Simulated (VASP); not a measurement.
# ZnCu2SnSe4 (I-4) in VASP: further runs

Aim: see how the results for ZnCu2SnSe4 move with the level of theory and the settings. Levels: LDA, PBEsol, PBE. Tasks: single point.

Program: VASP 6.6.1. These are calculated values, not measurements. Logs are shortened: lines on timing, memory, paths and dates and some standing lists are left out, and cuts for length are marked.

## 1. The cell of the first run

It takes space group I-4 (No. 82, tetragonal). The conventional cell has a = 5.598 Å, b = 5.598 Å, c = 11.189 Å, α = 90.00°, β = 90.00°, γ = 90.00°. Within 3.2 Å of Zn (site symmetry -4) lie 4 Se at 2.42 Å. Cu (site symmetry -4) has 4 Se at 2.36 Å within 3.1 Å. Within 3.1 Å of Cu (site symmetry -4) lie 4 Se at 2.36 Å. Within 3.4 Å of Sn (site symmetry -4) lie 4 Se at 2.57 Å. Se (site symmetry 1) has 2 Cu at 2.36 Å and 1 Zn at 2.42 Å and 1 Sn at 2.57 Å within 3.1 Å.

## 2. Single point, LDA

The input, INCAR:

```
PREC     = Accurate       # precision mode
ENCUT    = 520            # plane-wave cutoff, eV
EDIFF    = 1E-7           # SCF threshold, eV
ISMEAR   = -1             # smearing method
SIGMA    = 0.02           # smearing width, eV
LREAL    = F              # projectors in reciprocal space
LASPH    = T              # aspherical terms in the spheres
NELM     = 60             # most SCF steps
ALGO     = Normal         # electronic algorithm
ISIF     = 2              # what is computed and relaxed
LWAVE    = F              # write WAVECAR
LCHARG   = F              # write CHGCAR
GGA      = CA             # functional
NBANDS   = 46             # bands
```

The input, KPOINTS:

```
regular mesh
0
Gamma
  6 6 6
```

The input, POSCAR:

```
ZnCu2SnSe4
1.0
   -2.7989288829      2.7989288829      5.5946421863
    2.7989288829     -2.7989288829      5.5946421863
    2.7989288829      2.7989288829     -5.5946421863
Zn Cu Sn Se
1 2 1 4
Direct
    0.7500000000      0.2500000000      0.5000000000
    0.2500000000      0.7500000000      0.5000000000
    0.0000000000      0.0000000000      0.0000000000
    0.5000000000      0.5000000000      0.0000000000
    0.6305793971      0.6406730737      0.5333509980
    0.1073220757      0.0972283990      0.4666490020
    0.9027716010      0.3694206029      0.0100936767
    0.3593269263      0.8926779243      0.9899063233
```

Potentials or basis: VASP PAW LDA potentials, release 64 (Zn, Cu, Sn_d, Se).

Launch:

```
cat potpaw_LDA.64/Zn/POTCAR potpaw_LDA.64/Cu/POTCAR potpaw_LDA.64/Sn_d/POTCAR potpaw_LDA.64/Se/POTCAR > POTCAR
mpirun -np 1 vasp_std > vasp.out
```

OUTCAR:

```text
PREC = Accurate
   ENCUT = 520
   EDIFF = 1E-7
   ISMEAR = -1
   LREAL = F
   LASPH = T
   NELM = 60
   ISIF = 2
   GGA = CA

 ion  position               nearest neighbor table
   1  0.750  0.250  0.500-   5 2.42   6 2.42   8 2.42   7 2.42
   2  0.250  0.750  0.500-   8 2.36   6 2.36   7 2.36   5 2.36
   3  0.000  0.000  0.000-   7 2.36   5 2.36   6 2.36   8 2.36
   4  0.500  0.500  0.000-   5 2.57   6 2.57   8 2.57   7 2.57
   5  0.631  0.641  0.533-   2 2.36   3 2.36   1 2.42   4 2.57
   6  0.107  0.097  0.467-   2 2.36   3 2.36   1 2.42   4 2.57
   7  0.903  0.369  0.010-   2 2.36   3 2.36   1 2.42   4 2.57
   8  0.359  0.893  0.990-   2 2.36   3 2.36   1 2.42   4 2.57

  LATTYP: Found a body centered tetragonal cell.
 ALAT       =     5.5978577658
 C/A-ratio  =     1.9988511393

  Lattice vectors:

 A1 = (  -2.7989288829,   2.7989288829,   5.5946421863)
 A2 = (   2.7989288829,  -2.7989288829,   5.5946421863)
 A3 = (   2.7989288829,   2.7989288829,  -5.5946421863)

Analysis of symmetry for initial positions (statically):
=====================================================================
 Subroutine PRICEL returns:
 Original cell was already a primitive cell.

 Routine SETGRP: Setting up the symmetry group for a
 body centered tetragonal supercell.

 Subroutine GETGRP returns: Found  4 space group operations
 (whereof  4 operations were pure point group operations)
 out of a pool of 16 trial point group operations.

The static configuration has the point symmetry S_4 .

Analysis of symmetry for dynamics (positions and initial velocities):
=====================================================================
 Subroutine PRICEL returns:
 Original cell was already a primitive cell.

 Routine SETGRP: Setting up the symmetry group for a
 body centered tetragonal supercell.

 Subroutine GETGRP returns: Found  4 space group operations
 (whereof  4 operations were pure point group operations)
 out of a pool of 16 trial point group operations.

The dynamic configuration has the point symmetry S_4 .

 Subroutine INISYM returns: Found  4 space group operations
 (whereof  4 operations are pure point group operations),
 and found     1 'primitive' translations

----------------------------------------------------------------------------------------
[... 108 lines left out ...]
   NSW    =      0    number of steps for IOM
   IBRION =     -1    ionic relax: 0-MD 1-quasi-New 2-CG
   NFREE  =      0    steps in history (QN), initial steepest desc. (CG)
   ISIF   =      2    stress and relaxation
   ISYM   =      2    0-nonsym 1-usesym 2-fastsym
   POTIM  = 0.5000    time-step for ionic-motion
   TEBEG  =    0.0;   TEEND  =   0.0 temperature during run
   PSTRESS=    0.0 pullay stress
   NELECT =      72.0000    total number of electrons
   NUPDOWN=      -1.0000    fix difference up-down
   EMIN   =  10.00;   EMAX   =-10.00  energy-range for DOS
   EFERMI =   0.00;   METHOD = LEGACY
   ISMEAR =    -1;   SIGMA  =   0.02  broadening in eV -4-tet -1-fermi 0-gaus
   EFERMI_NEDOS =   21; number of points for ismear=-14 and -15
   IALGO  =     38    algorithm
   IMIX   =      4    mixing-type and parameters
     AMIX     =   0.40;   BMIX     =  1.00
     AMIX_MAG =   1.60;   BMIX_MAG =  1.00
  volume/ion in A,a.u.               =      21.91       147.88
  Fermi-wavevector in a.u.,A,eV,Ry     =   1.216878  2.299566 20.147394  1.480792
  Thomas-Fermi vector in A             =   2.352217
   LORBIT       =      0    0 simple, 1 ext, 2 COOP (PROOUT), +10 PAW based schemes
   GGA     = CA    functional components
   LHFCALC =     F    Hartree Fock is set to
   AEXX    =    0.0000 exact exchange contribution
   IVDW    =     0    specifies the selected vdW correction
   LEPSILON=     F    determine dielectric tensor
   LRPA    =     F    only Hartree local field effects (RPA)
 non-spin polarized calculation
  energy-cutoff  :      520.00
  volume of cell :      175.31
 maximum number of plane-waves:      4757
 NGX is ok and might be reduce to    54

 number of electron      72.0000013 magnetization

 Free energy of the ion-electron system (eV)
  ---------------------------------------------------
  ext. energy  EPLUGINS =         0.00000000
  ---------------------------------------------------
  free energy    TOTEN  =       -35.32869374 eV

  energy without entropy =      -35.32830146  energy(sigma->0) =      -35.32849760

 E-fermi :   4.3715     XC(G=0): -10.0515

 val. band max:        4.3647610357   @ k =   0.0000   0.0000   0.0000
 cond. band min:       4.4846849628   @ k =   0.5000   0.5000  -0.0000
 fundamental gap:      0.1199239270
 Fermi energy:         4.3714596920

 k-point     1 :       0.0000    0.0000    0.0000
  band No.  band energies     occupation
      1     -17.8310      2.00000
      2     -17.8271      2.00000
      3     -17.8271      2.00000
      4     -17.7663      2.00000
      5     -17.7626      2.00000
      6     -10.3082      2.00000
[... 1165 lines left out ...]
     45      10.1024      0.00000
     46      10.2666      0.00000

 [... further k-points ...]

------------------------ aborting loop because EDIFF is reached ----------------------------------------

  FORCE on cell =-STRESS in cart. coord.  units (eV):
  Direction    XX          YY          ZZ          XY          YZ          ZX
  --------------------------------------------------------------------------------------
  -------------------------------------------------------------------------------------
  Total        0.2889069      0.2889069      0.3144108      0.0000000      0.0000000      0.0000000
  in kB        2.6402954      2.6402954      2.8733729      0.0000001      0.0000000      0.0000000
  external PRESSURE =       2.7179879 kB  Pullay stress =       0.0000000 kB

 VOLUME and BASIS-vectors are now :
 -----------------------------------------------------------------------------
  energy-cutoff  :      520.00
  volume of cell :      175.31
      direct lattice vectors                 reciprocal lattice vectors
    -2.798928883  2.798928883  5.594642186     0.000000000  0.178639766  0.089371220
     2.798928883 -2.798928883  5.594642186     0.178639766  0.000000000  0.089371220
     2.798928883  2.798928883 -5.594642186     0.178639766  0.178639766  0.000000000

 POSITION                                       TOTAL-FORCE (eV/Angst)
 -----------------------------------------------------------------------------------
      0.00000      2.79893      2.79732        -0.000000     -0.000000      0.000000
      2.79893      0.00000      2.79732        -0.000000     -0.000000      0.000000
      0.00000      0.00000      0.00000        -0.000000     -0.000000      0.000000
      0.00000      0.00000      5.59464        -0.000000     -0.000000      0.000000
      1.52106      1.46456      4.12829        -0.014819     -0.010470      0.007983
      1.27787      1.33437     -1.46635         0.014819      0.010470      0.007983
     -1.46456      1.52106      7.06099         0.010470     -0.014819     -0.007983
      4.26349      1.27787      1.46635        -0.010470      0.014819     -0.007983
 -----------------------------------------------------------------------------------
    total drift:                               -0.000001     -0.000001     -0.000002

  FREE ENERGIE OF THE ION-ELECTRON SYSTEM (eV)
  ---------------------------------------------------
  free  energy   TOTEN  =       -35.3286937399 eV

  energy  without entropy=      -35.3283014641  energy(sigma->0) =      -35.32849760
```

OSZICAR:

```text
N       E                     dE             d eps       ncg     rms          rms(c)
DAV:   1     0.708556754155E+03    0.70856E+03   -0.31593E+04  3318   0.194E+03
DAV:   2     0.855495280747E+02   -0.62301E+03   -0.60204E+03  3312   0.498E+02
DAV:   3    -0.290094772435E+02   -0.11456E+03   -0.11142E+03  4000   0.204E+02
DAV:   4    -0.371014655290E+02   -0.80920E+01   -0.79966E+01  4336   0.538E+01
DAV:   5    -0.374226646626E+02   -0.32120E+00   -0.32069E+00  4582   0.119E+01    0.135E+01
DAV:   6    -0.372795112156E+02    0.14315E+00   -0.32776E+01  4638   0.986E+01    0.977E+00
DAV:   7    -0.352877277211E+02    0.19918E+01   -0.87335E+00  4482   0.721E+01    0.500E+00
DAV:   8    -0.354352829923E+02   -0.14756E+00   -0.31014E+00  5240   0.217E+01    0.308E+00
DAV:   9    -0.353293717898E+02    0.10591E+00   -0.87182E-01  4664   0.176E+01    0.502E-01
DAV:  10    -0.353284466394E+02    0.92515E-03   -0.51966E-02  5150   0.355E+00    0.168E-01
DAV:  11    -0.353287271032E+02   -0.28046E-03   -0.49292E-03  5210   0.929E-01    0.120E-01
DAV:  12    -0.353287304707E+02   -0.33674E-05   -0.83603E-04  5144   0.844E-01    0.613E-02
DAV:  13    -0.353287065513E+02    0.23919E-04   -0.13290E-04  5312   0.303E-01    0.316E-02
DAV:  14    -0.353286922556E+02    0.14296E-04   -0.69913E-05  5174   0.164E-01    0.138E-02
DAV:  15    -0.353286936922E+02   -0.14366E-05   -0.21445E-05  4844   0.406E-02    0.608E-03
DAV:  16    -0.353286937945E+02   -0.10226E-06   -0.96302E-07  4606   0.142E-02    0.434E-03
DAV:  17    -0.353286937399E+02    0.54620E-07   -0.27942E-07  3022   0.123E-02
   1 F= -.35328694E+02 E0= -.35328498E+02  d E =-.392276E-03
```

stdout:

```text
POSCAR found type information on POSCAR ZnCuSnSe
 POSCAR found :  4 types and       8 ions
 scaLAPACK will be used
 LDA part: xc-table for (Slater(with rela. corr.)+CA(PZ))
 , standard interpolation
 POSCAR, INCAR and KPOINTS ok, starting setup
 FFT: planning ... GRIDC
 FFT: planning ... GRID_SOFT
 FFT: planning ... GRID
 WAVECAR not read
 entering main loop
```

Wall time 4.9 min (1 thread of Intel Xeon 6975P-C (Granite Rapids), shared host); peak memory 0.51 GiB.

What came out:

```yaml
Free_energy: -35.3287 eV
Pressure: 0.3 GPa
Largest_force: 0.020 eV/Å
Band_gap_on_the_k_mesh: 0.01 eV
```

Forces on the atoms (eV/Å):
```
Zn   0.000  0.000  0.000
Cu   0.000  0.000  0.000
Cu   0.000  0.000  0.000
Sn   0.000  0.000  0.000
Se  -0.015 -0.010  0.008
Se   0.015  0.010  0.008
Se   0.010 -0.015 -0.008
Se  -0.010  0.015 -0.008
```

Caveat: the smearing spreads over this small gap; semilocal functionals underestimate gaps, and a narrow one can read as zero; spin-orbit coupling is left out, which moves the levels of the heavy elements. A k mesh can miss the band edges.

## 3. Single point, PBEsol

This run uses another cell than the first one, of 22.65 Å³/atom.

The input, INCAR:

```
ALGO = Normal
EDIFF = 1E-6
ENCUT = 520
GGA = PS
ISIF = 2
ISMEAR = -1
LASPH = T
LCHARG = F
LREAL = F
LWAVE = F
NBANDS = 46
NELM = 60
PREC = Accurate
SIGMA = 0.02
```

The input, KPOINTS:

```
k-points
0
Gamma
  6 6 6
```

The input, POSCAR:

```
ZnCu2SnSe4
1.0
   -2.8296059810      2.8296059810      5.6568746482
    2.8296059810     -2.8296059810      5.6568746482
    2.8296059810      2.8296059810     -5.6568746482
Zn Cu Sn Se
1 2 1 4
Direct
    0.7500000000      0.2500000000      0.5000000000
    0.2500000000      0.7500000000      0.5000000000
    0.0000000000      0.0000000000      0.0000000000
    0.5000000000      0.5000000000      0.0000000000
    0.6300743844      0.6401028234      0.5315794223
    0.1085234011      0.0984949620      0.4684205777
    0.9015050380      0.3699256156      0.0100284391
    0.3598971766      0.8914765989      0.9899715609
```

Potentials or basis: VASP PAW PBE potentials, release 64 (Zn, Cu, Sn_d, Se).

Launch:

```
cat potpaw_PBE.64/Zn/POTCAR potpaw_PBE.64/Cu/POTCAR potpaw_PBE.64/Sn_d/POTCAR potpaw_PBE.64/Se/POTCAR > POTCAR
mpirun -np 1 vasp_std > vasp.out
```

It took 4.7 min on 1 thread of Intel Xeon 6975P-C (Granite Rapids), shared host; peak memory 0.6 GiB.

Results (log left out):

* Free energy: -32.7960 eV
* Pressure: 0.2 GPa
* Largest force: 0.017 eV/Å
* Band gap on the k mesh: 0.02 eV

Forces on the atoms (eV/Å):
```
Zn   0.000  0.000  0.000
Cu   0.000  0.000  0.000
Cu   0.000  0.000  0.000
Sn   0.000  0.000  0.000
Se  -0.014 -0.007  0.006
Se   0.014  0.007  0.006
Se   0.007 -0.014 -0.006
Se  -0.007  0.014 -0.006
```

Levels at points of the mesh, in eV from the valence-band top:
```tsv
k point	band 32	band 33	band 34	band 35	band 36	band 37	band 38	band 39	band 40	band 41
(0.00, 0.00, 0.00)	-1.85	-1.70	-0.25	0.00	0.00	0.02	1.59	2.24	3.36	3.36
(0.50, 0.00, 0.00)	-1.55	-1.33	-1.30	-1.20	-0.62	1.37	2.70	2.91	3.81	3.92
(0.50, 0.50, 0.00)	-1.35	-0.94	-0.82	-0.60	-0.42	0.14	1.80	2.58	3.63	3.83
(0.50, 0.50, 0.50)	-1.44	-1.23	-1.23	-0.99	-0.99	0.83	1.63	1.63	1.89	2.83
```

Caveat: the smearing spreads over this small gap; semilocal functionals underestimate gaps, and a narrow one can read as zero; the PAW data sets were made with another functional, which shifts forces and pressure a little; spin-orbit coupling is left out, which moves the levels of the heavy elements. A k mesh can miss the band edges.

(Continued in part 2 of 2.)

The gap in the log of VASP goes by the Fermi energy; the results here count the filled bands.